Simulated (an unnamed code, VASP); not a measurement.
Ir3O: VASP beside the unnamed code

```
Ir O
1.0
     3.81657    0.00000    0.00000
     0.00000    3.81657    0.00000
     0.00000    0.00000    3.81657
Ir O
3 1
Direct
  0.00000 0.50000 0.50000
  0.50000 0.00000 0.50000
  0.50000 0.50000 0.00000
  0.00000 0.00000 0.00000
```

Alike in both runs: functional PBE; k mesh 12 × 12 × 12; occupations gaussian, width 0.1 eV; collinear spin.

The unnamed code relaxed the structure, and its values are those at the end. VASP's run is a single point on that final structure, the one shown.

|  | VASP | unnamed code |
| --- | --- | --- |
| version | VASP 6.6.1 | unnamed code |
| potentials or method | VASP PAW PBE potentials, release 64 (Ir, O) | scalar-relativistic, plane waves, PAW |
| plane-wave cutoff (eV) | 520 | 420 |
| valence electrons in the cell | 33 | 57 |

|  | VASP | unnamed code | unnamed code less VASP |
| --- | --- | --- | --- |
| gap on the k mesh at the Fermi level (eV) | none | none | - |
| pressure (GPa) | 0.2 | 0.0 | -0.16 |
| net moment per atom (μB) | 0.78 | 0.78 | +0.007 |
| size of the moment on the site where the two differ most (μB) | 0.78 | 0.87 | +0.096 |

Site moments also hang on the region over which each program counts them. A gap of «none» marks a metal or a gap that the smearing closes. VASP's potentials hold 33 valence electrons a cell and the unnamed code's 57, so a difference there can come from the potentials and not from the codes.

Neither program's run includes spin-orbit coupling.

Time and hardware:

|  | VASP | unnamed code |
| --- | --- | --- |
| wall time | not given | 68 s |
| run on | 1 core | 1 thread |
| processor | Intel Xeon Platinum 8375C (Ice Lake) | Intel Xeon 6975P-C (Granite Rapids) |
| launch command | `mpirun -np 1 vasp_std > vasp.out` | `dft run input.yaml --threads 1 --pin off --max-ram 2560MiB --backend cpu --events-out ev --progress --plain --runs-dir out` |

Each run was timed once on a shared host, so it is rough. The unnamed code's time covers its whole relaxation, of 4 steps. The unnamed code was a development build. These times show the scale of the cost.
